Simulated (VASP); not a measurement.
Here is a VASP 6.6.1 calculation.

File INCAR:

```
PREC = Accurate ; ENCUT = 520
EDIFF = 1E-6 ; ISMEAR = 0
SIGMA = 0.1 ; LREAL = False
LASPH = True ; NELM = 100
ALGO = Normal ; ISIF = 2
LWAVE = False ; LCHARG = False
LDIPOL = True ; IDIPOL = 3
DIPOL = 0.5 0.5 0.500 ; GGA = PE
NBANDS = 26
```

Contents of KPOINTS:

```
regular mesh
0
Gamma
  15 15 1
```

File POSCAR:

```
C
1.0
    2.4665086558      0.0000000000      0.0000000000
   -1.2332543279      2.1360591546      0.0000000000
    0.0000000000      0.0000000000     58.6655500286
C
8
Direct
    0.0000000000      0.0000000000      0.1278433424
    0.6666666667      0.3333333333      0.1278461324
    0.0000000000      0.0000000000      0.4625115000
    0.3333333333      0.6666666667      0.4625087099
    0.0000000000      0.0000000000      0.5374885000
    0.6666666667      0.3333333333      0.5374912901
    0.0000000000      0.0000000000      0.8721566576
    0.3333333333      0.6666666667      0.8721538676
```

Potentials or basis: VASP PAW PBE potentials, release 64 (C).

The run is started by

```sh
$ cat potpaw_PBE.64/C/POTCAR > POTCAR
$ mpirun -np 1 vasp_std > vasp.out
```

(1) Estimate the band gap on the k mesh.

Answers

(1) zero (filled and empty bands touch).

Timing: the PBE single point behind this (8 atoms in its input) took 6.9 min of wall time on one MPI rank of Intel Xeon Platinum 8259CL (Skylake/Cascade Lake). The host was shared with other jobs, which can slow a run.
